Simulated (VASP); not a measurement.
# SiGe5 (P3m1) in VASP: a series of runs, part 2 of 2

VASP 6.6.1.

### Step 4. Single point, r2SCAN (21.63 Å³/atom)

This run uses another cell than the first one, of 21.63 Å³/atom.

POSCAR

```
SiGe5
1.0
    3.9441007613      0.0000000000      0.0000000000
   -1.9720503807      3.4156914544      0.0000000000
    0.0000000000      0.0000000000      9.6315571629
Si Ge
1 5
Direct
    0.0000000000      0.0000000000     -0.0000873144
    0.6666666667      0.3333333333      0.6680960126
    0.3333333333      0.6666666667      0.3315525354
    0.6666666667      0.3333333333      0.9207788447
    0.3333333333      0.6666666667      0.5833341071
    0.0000000000      0.0000000000      0.2463258147
```

INCAR.step1

```
ALGO = Normal ; EDIFF = 1E-4
ENCUT = 520 ; GGA = PE
ISMEAR = 0 ; LASPH = True
LCHARG = False ; LREAL = False
LWAVE = True ; NBANDS = 46
NELM = 60 ; PREC = Accurate
SIGMA = 0.01
```

INCAR.step2

```
ALGO = Normal ; EDIFF = 1E-6
ENCUT = 520 ; ISIF = 2
ISMEAR = 0 ; ISTART = 1
LASPH = True ; LCHARG = False
LMIXTAU = True ; LREAL = False
LWAVE = False ; METAGGA = R2SCAN
NBANDS = 46 ; NELM = 60
PREC = Accurate ; SIGMA = 0.01
```

KPOINTS

```
k-points
0
Gamma
  6 6 2
```

Potentials or basis: VASP PAW PBE potentials, release 64 (Si, Ge_d).

The run is started by

```console
$ cat potpaw_PBE.64/Si/POTCAR potpaw_PBE.64/Ge_d/POTCAR > POTCAR
$ cp INCAR.step1 INCAR
$ mpirun -np 1 vasp_std > vasp.out
$ cp INCAR.step2 INCAR
$ mpirun -np 1 vasp_std > vasp.out
```

OUTCAR:

```text
EDIFF = 1E-6
   ENCUT = 520
   ISIF = 2
   ISMEAR = 0
   ISTART = 1
   LASPH = True
   LREAL = False
   METAGGA = R2SCAN
   NELM = 60
   PREC = Accurate

 ion  position               nearest neighbor table
   1  0.000  0.000  1.000-   6 2.37   4 2.40   4 2.40   4 2.40
   2  0.667  0.333  0.668-   5 2.42   5 2.42   5 2.42   4 2.43
   3  0.333  0.667  0.332-   6 2.42   6 2.42   6 2.42   5 2.43
   4  0.667  0.333  0.921-   1 2.40   1 2.40   1 2.40   2 2.43
   5  0.333  0.667  0.583-   2 2.42   2 2.42   2 2.42   3 2.43
   6  0.000  0.000  0.246-   1 2.37   3 2.42   3 2.42   3 2.42

  LATTYP: Found a hexagonal cell.
 ALAT       =     3.9441007613
 C/A-ratio  =     2.4420159995

  Lattice vectors:

 A1 = (   3.9441007613,   0.0000000000,   0.0000000000)
 A2 = (  -1.9720503807,   3.4156914544,   0.0000000000)
 A3 = (   0.0000000000,   0.0000000000,   9.6315571629)

Analysis of symmetry for initial positions (statically):
=====================================================================
 Subroutine PRICEL returns:
[... 172 lines left out ...]
 cond. band min:       5.9511236105   @ k =   0.0000   0.0000   0.5000
 fundamental gap:      0.7285844719
 Fermi energy:         5.2888155306

 k-point     1 :       0.0000    0.0000    0.0000
  band No.  band energies     occupation
      1     -20.2490      2.00000
      2     -20.2489      2.00000
      3     -20.2216      2.00000
      4     -20.2216      2.00000
      5     -20.2190      2.00000
      6     -20.2086      2.00000
[... 675 lines left out ...]
     45      11.6087      0.00000
     46      11.8552      0.00000

------------------------ aborting loop because EDIFF is reached ----------------------------------------

  FORCE on cell =-STRESS in cart. coord.  units (eV):
  Direction    XX          YY          ZZ          XY          YZ          ZX
  --------------------------------------------------------------------------------------
  -------------------------------------------------------------------------------------
  Total        2.0357500      2.0357500      2.0396950     -0.0000000      0.0000000      0.0000000
  in kB       25.1369099     25.1369099     25.1856213     -0.0000000      0.0000000      0.0000000
  external PRESSURE =      25.1531470 kB  Pullay stress =       0.0000000 kB

 VOLUME and BASIS-vectors are now :
 -----------------------------------------------------------------------------
  energy-cutoff  :      520.00
  volume of cell :      129.75
      direct lattice vectors                 reciprocal lattice vectors
     3.944100761  0.000000000  0.000000000     0.253543218  0.146383245  0.000000000
    -1.972050381  3.415691454  0.000000000     0.000000000  0.292766491  0.000000000
     0.000000000  0.000000000  9.631557163     0.000000000  0.000000000  0.103825371

 POSITION                                       TOTAL-FORCE (eV/Angst)
 -----------------------------------------------------------------------------------
      0.00000      0.00000      9.63072         0.000000     -0.000000     -0.020569
      1.97205      1.13856      6.43480        -0.000000      0.000000      0.015292
     -0.00000      2.27713      3.19337         0.000000     -0.000000      0.001642
      1.97205      1.13856      8.86853        -0.000000     -0.000000      0.016951
     -0.00000      2.27713      5.61842        -0.000000      0.000000     -0.017150
      0.00000      0.00000      2.37250         0.000000     -0.000000      0.003833
 -----------------------------------------------------------------------------------
    total drift:                               -0.000005      0.000003      0.003045

  FREE ENERGIE OF THE ION-ELECTRON SYSTEM (eV)
  ---------------------------------------------------
  free  energy   TOTEN  =       -78.0008344562 eV

  energy  without entropy=      -78.0008344562  energy(sigma->0) =      -78.00083446
```

OUTCAR.step1:

```text
EDIFF = 1E-4
   ENCUT = 520
   GGA = PE
   ISMEAR = 0
[... 911 lines left out ...]
     -0.00000      2.27713      3.19337        -0.000000      0.000000     -0.000288
      1.97205      1.13856      8.86853        -0.000000      0.000000      0.070657
     -0.00000      2.27713      5.61842         0.000000     -0.000000     -0.007582
      0.00000      0.00000      2.37250         0.000000     -0.000000     -0.050164
 -----------------------------------------------------------------------------------
    total drift:                                0.000000     -0.000001     -0.001196

  FREE ENERGIE OF THE ION-ELECTRON SYSTEM (eV)
  ---------------------------------------------------
  free  energy   TOTEN  =       -27.7354239740 eV

  energy  without entropy=      -27.7354239740  energy(sigma->0) =      -27.73542397
```

It took 3.1 min on 1 thread of Intel Xeon 6975P-C (Granite Rapids), shared host; peak memory 0.28 GiB.

Results:

```yaml
Free_energy: -78.0008 eV
Pressure: 2.5 GPa
Largest_force: 0.021 eV/Å
Band_gap_on_the_k_mesh: 0.73 eV (least direct gap 0.83 eV)
```

Forces in eV/Å, atoms in the order of the input:
```
Si   0.000  0.000 -0.021
Ge   0.000  0.000  0.015
Ge   0.000  0.000  0.002
Ge   0.000  0.000  0.017
Ge   0.000  0.000 -0.017
Ge   0.000  0.000  0.004
```

Levels at points of the mesh, in eV from the valence-band top:
```tsv
k point	band 35	band 36	band 37	band 38	band 39	band 40
(0.00, 0.00, 0.00)	-0.01	0.00	0.00	0.83	0.98	1.33
(0.50, 0.00, 0.00)	-3.20	-2.18	-2.06	0.84	0.97	1.97
(0.00, 0.00, 0.50)	-0.67	-0.47	-0.47	0.73	1.55	1.59
(0.50, 0.00, 0.50)	-2.90	-1.50	-1.50	0.76	1.07	1.39
```

Caveat: the PAW data sets were made with another functional, which shifts forces and pressure a little. A k mesh can miss the band edges.

### Step 5. Single point, r2SCAN

This run uses another cell than the first one, of 22.29 Å³/atom.

Edit POSCAR of step 4 so:

```diff
@@ -2,5 +2,5 @@
 1.0
-    3.9441007613      0.0000000000      0.0000000000
-   -1.9720503807      3.4156914544      0.0000000000
-    0.0000000000      0.0000000000      9.6315571629
+    3.9843494673      0.0000000000      0.0000000000
+   -1.9921747337      3.4505478562      0.0000000000
+    0.0000000000      0.0000000000      9.7298451469
 Si Ge
```

INCAR.step1

```
SYSTEM = SiGe5
  PREC = Accurate
  ENCUT = 520
  ISMEAR = 0
  SIGMA = 0.01
  LREAL = .False.
  LASPH = .True.
  NELM = 100
  NBANDS = 46
  GGA = PE
  ALGO = Normal
  EDIFF = 1E-4
  LWAVE = .True.
  LCHARG = .False.
```

INCAR.step2

```
SYSTEM = SiGe5
  PREC = Accurate
  ENCUT = 520
  EDIFF = 1E-6
  ISMEAR = 0
  SIGMA = 0.01
  LREAL = .False.
  LASPH = .True.
  NELM = 100
  ALGO = Normal
  ISIF = 2
  LWAVE = .False.
  LCHARG = .False.
  METAGGA = R2SCAN
  LMIXTAU = .True.
  NBANDS = 46
  ISTART = 1
```

KPOINTS

```
Automatic mesh
0
Gamma
  6 6 2
  0 0 0
```

The run is started by

```console
$ cat potpaw_PBE.64/Si/POTCAR potpaw_PBE.64/Ge_d/POTCAR > POTCAR
$ cp INCAR.step1 INCAR
$ mpirun -np 1 vasp_std > vasp.out
$ cp INCAR.step2 INCAR
$ mpirun -np 1 vasp_std > vasp.out
```

It took 2.7 min on 1 thread of Intel Xeon 6975P-C (Granite Rapids), shared host; peak memory 0.29 GiB.

Results (log left out):

| Property | Result |
| --- | --- |
| Free energy | -78.0332 eV |
| Pressure | 0.0 GPa |
| Largest force | 0.010 eV/Å |
| Band gap on the k mesh | 0.62 eV (least direct gap 0.67 eV) |

Forces on the atoms (eV/Å):
```
Si   0.000  0.000  0.002
Ge   0.000  0.000  0.006
Ge   0.000  0.000 -0.003
Ge   0.000  0.000  0.010
Ge   0.000  0.000 -0.006
Ge   0.000  0.000 -0.007
```

Levels at points of the mesh, in eV from the valence-band top:
```csv
k point,band 33,band 34,band 35,band 36,band 37,band 38,band 39,band 40,band 41,band 42
"(0.00, 0.00, 0.00)",-1.12,-1.12,-0.01,0.00,0.00,0.67,0.87,1.08,2.65,2.65
"(0.50, 0.00, 0.00)",-3.22,-3.14,-3.11,-2.11,-1.98,0.88,1.01,1.93,2.01,4.07
"(0.00, 0.00, 0.50)",-1.52,-0.64,-0.64,-0.45,-0.45,0.62,1.41,1.46,3.21,3.21
"(0.50, 0.00, 0.50)",-3.86,-2.98,-2.80,-1.45,-1.45,0.65,1.10,1.41,2.95,3.03
```

Caveat: the PAW data sets were made with another functional, which shifts forces and pressure a little. A k mesh can miss the band edges.

### Step 6. Summary

| level | cell | gap on the mesh (eV) | pressure (GPa) | largest force (eV/Å) |
| --- | --- | --- | --- | --- |
| PBE | a = 4.113, b = 4.113, c = 10.075 Å, angles 90.0, 90.0, 120.0°, 6 atoms | none | -3.2 | 0.05 |
| r2SCAN | a = 3.903, b = 3.903, c = 9.531 Å, angles 90.0, 90.0, 120.0°, 6 atoms | 0.79 | 5.5 | 0.05 |
| r2SCAN | a = 3.944, b = 3.944, c = 9.632 Å, angles 90.0, 90.0, 120.0°, 6 atoms | 0.73 | 2.5 | 0.02 |
| r2SCAN | a = 3.984, b = 3.984, c = 9.730 Å, angles 90.0, 90.0, 120.0°, 6 atoms | 0.62 | 0.0 | 0.01 |

Alike in all rows: task single point; potentials or basis VASP PAW PBE potentials, release 64 (Si, Ge_d); no spin polarisation; k mesh 6 × 6 × 2; cutoff (eV) 520; smearing gaussian 0.01 eV.

Caveats: the PAW data sets were made with another functional, which shifts forces and pressure a little (at least some runs); the cell stands under tension (at least some runs); semilocal functionals underestimate gaps, so a narrow gap can read as zero (at least some runs); the cell stands under pressure (at least some runs).

Absolute energies hang on the potentials; compare differences alone.
